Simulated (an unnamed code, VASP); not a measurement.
## Two plane-wave programs on TiCl4

```
CELL_PARAMETERS angstrom
13.87091 0.00000 0.00000
0.00000 14.37091 0.00000
0.00000 0.00000 14.87091
ATOMIC_POSITIONS crystal
Ti 0.50271 0.50445 0.50074
Cl 0.34743 0.51146 0.47841
Cl 0.57303 0.45063 0.38020
Cl 0.55751 0.64348 0.53024
Cl 0.53256 0.41235 0.61404
```

Alike in both runs: functional PBE; dispersion D3(BJ); k mesh 1 × 1 × 1; occupations gaussian, width 0.005 eV; no spin polarisation.

The unnamed code relaxed the structure, and its values are those at the end. VASP's run is a single point on that final structure, the one shown.

```csv
,VASP,unnamed code
version,VASP 6.6.1,unnamed code
potentials or method,"VASP PAW PBE potentials, release 64 (Ti_sv, Cl)","scalar-relativistic, plane waves, PAW"
plane-wave cutoff (eV),400,420
valence electrons in the cell,40,40
```

```tsv
	VASP	unnamed code	unnamed code less VASP
gap on the k mesh at the Fermi level (eV)	3.65	3.65	+0.002
rms of the force components (eV/Å)	0.007	0.007	-0.0002
```

How long it took:

- unnamed code: 5.3 s of wall time on 1 NVIDIA H100 GPU, with 2 threads of an AMD EPYC 7R13 (Zen 3).

Each time is that of a single run on a shared host, so it is rough. The unnamed code's time covers its whole relaxation, of 3 steps. The unnamed code was a development build. These times show the scale of the cost.
